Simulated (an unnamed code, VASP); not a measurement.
**One calculation of Al, two programs**

File INCAR:

```
ALGO     = Fast           # electronic algorithm
EDIFF    = 1E-6           # SCF threshold, eV
ENCUT    = 520            # plane-wave cutoff, eV
GGA      = PE             # functional
ISIF     = 2              # what is computed and relaxed
ISMEAR   = 0              # smearing method
IVDW     = 12             # dispersion correction
LASPH    = T              # aspherical terms in the spheres
LCHARG   = F              # write CHGCAR
LREAL    = F              # projectors in reciprocal space
LWAVE    = F              # write WAVECAR
NBANDS   = 22             # bands
NELM     = 100            # most SCF steps
PREC     = Accurate       # precision mode
SIGMA    = 0.15           # smearing width, eV
```

The input KPOINTS:

```
k-points
0
Gamma
  14 14 14
```

POSCAR

```
Al
1.0
   -3.9827256583      3.9827256583      0.0000000000
   -3.9827256583      0.0000000000      3.9827256583
    0.0000000000      3.9827256583      3.9827256583
Al
8
Direct
    0.0167347705     -0.0167347705      0.0167347705
    0.5000000000      0.0000000000      0.0000000000
    0.0000000000      0.5000000000      0.0000000000
    0.0000000000      0.0000000000      0.5000000000
    0.5000000000      0.5000000000      0.0000000000
    0.5000000000      0.0000000000      0.5000000000
    0.0000000000      0.5000000000      0.5000000000
    0.5000000000      0.5000000000      0.5000000000
```

Input for the unnamed code:

```yaml
crystal:
  lattice:
    - [-3.9827256583, 3.9827256583, 0.0]
    - [-3.9827256583, 0.0, 3.9827256583]
    - [0.0, 3.9827256583, 3.9827256583]
  atoms:
    - { symbol: Al, position: [0.0167347705, -0.0167347705, 0.0167347705] }
    - { symbol: Al, position: [0.5, 0.0, 0.0] }
    - { symbol: Al, position: [0.0, 0.5, 0.0] }
    - { symbol: Al, position: [0.0, 0.0, 0.5] }
    - { symbol: Al, position: [0.5, 0.5, 0.0] }
    - { symbol: Al, position: [0.5, 0.0, 0.5] }
    - { symbol: Al, position: [0.0, 0.5, 0.5] }
    - { symbol: Al, position: [0.5, 0.5, 0.5] }
basis:
  ecutwfc: 420
kpoints:
  mp_grid: { grid: [14, 14, 14] }
hamiltonian:
  xc: pbe
  dispersion: d3bj
scf:
  occupations: { method: gaussian, width: 0.15 }
output:
  forces: true
  stress: true
  eigenvalues: true
```

Alike in both runs: task single point; functional PBE; dispersion D3(BJ); k mesh 14 × 14 × 14; occupations gaussian, width 0.15 eV; no spin polarisation.

|  | VASP | unnamed code |
| --- | --- | --- |
| version | VASP 6.6.1 | unnamed code |
| potentials or method | VASP PAW PBE potentials, release 64 (Al) | scalar-relativistic, plane waves, PAW |
| plane-wave cutoff (eV) | 520 | 420 |
| valence electrons in the cell | 24 | 24 |

|  | VASP | unnamed code | unnamed code less VASP |
| --- | --- | --- | --- |
| gap on the k mesh at the Fermi level (eV) | none | none | - |
| pressure (GPa) | 0.2 | 0.2 | +0.04 |
| rms of the force components (eV/Å) | 0.189 | 0.189 | 0.0000 |

Atom by atom the forces differ by 0.000 eV/Å (rms over components). A gap of «none» marks a metal or a gap that the smearing closes.

Run times:

|  | unnamed code | VASP |
| --- | --- | --- |
| wall time | 12 s | not given |
| run on | 1 thread | 1 core |
| processor | AMD EPYC 9R45 (Zen 5) | AMD EPYC 9R45 (Zen 5) |
| launch command | `dft run input.yaml --threads 1 --pin off --max-ram 2560MiB --backend cpu --events-out ev --progress --plain --runs-dir out` | `mpirun -np 1 vasp_std > vasp.out` |

Each time is that of a single run on a shared host, so it is rough. A run may also have computed things that aren't shown. The unnamed code was a development build.
